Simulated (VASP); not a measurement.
Here is a VASP 6.6.1 calculation.

Contents of INCAR:

```
SYSTEM = Be6S
PREC     = Accurate       ! precision mode
ENCUT    = 600            ! plane-wave cutoff, eV
EDIFF    = 1E-6           ! SCF threshold, eV
ISMEAR   = 0              ! smearing method
SIGMA    = 0.1            ! smearing width, eV
LREAL    = .False.        ! projectors in reciprocal space
LASPH    = .True.         ! aspherical terms in the spheres
NELM     = 120            ! most SCF steps
ALGO     = Normal         ! electronic algorithm
ISIF     = 2              ! what is computed and relaxed
LWAVE    = .False.        ! write WAVECAR
LCHARG   = .False.        ! write CHGCAR
GGA      = PE             ! functional
NBANDS   = 18             ! bands
GGA_COMPAT= .False.
```

Contents of KPOINTS:

```
Automatic mesh
0
Gamma
  6 6 4
  0 0 0
```

File POSCAR:

```
Be6S
1.0
    3.2342780647      0.0000000000      0.0000000000
    0.0000000000      3.2342780647      0.0000000000
    0.0000000000      0.0000000000      6.4985504056
Be S
6 1
Direct
    0.0000000000      0.5000000000      0.7316278907
    0.5000000000      0.0000000000      0.7316278907
    0.0000000000      0.5000000000      0.2683721093
    0.5000000000      0.0000000000      0.2683721093
    0.0000000000      0.0000000000      0.5000000000
    0.5000000000      0.5000000000      0.5000000000
    0.0000000000      0.0000000000      0.0000000000
```

Potentials or basis: VASP PAW PBE potentials, release 64 (Be, S).

The run is started by

```console
$ cat potpaw_PBE.64/Be/POTCAR potpaw_PBE.64/S/POTCAR > POTCAR
$ mpirun -np 1 vasp_std > vasp.out
```

(1) What does it give for the band gap on the k mesh?

(2) Predict the pressure.

## Answers

(1) zero (bands 9 and 10 overlap by 2.82 eV).

(2) -0.2 GPa.

Cost: the PBE single point behind this (7 atoms in its input) took 64 s on one MPI rank of Intel Xeon 8481C. The host was shared with other jobs.
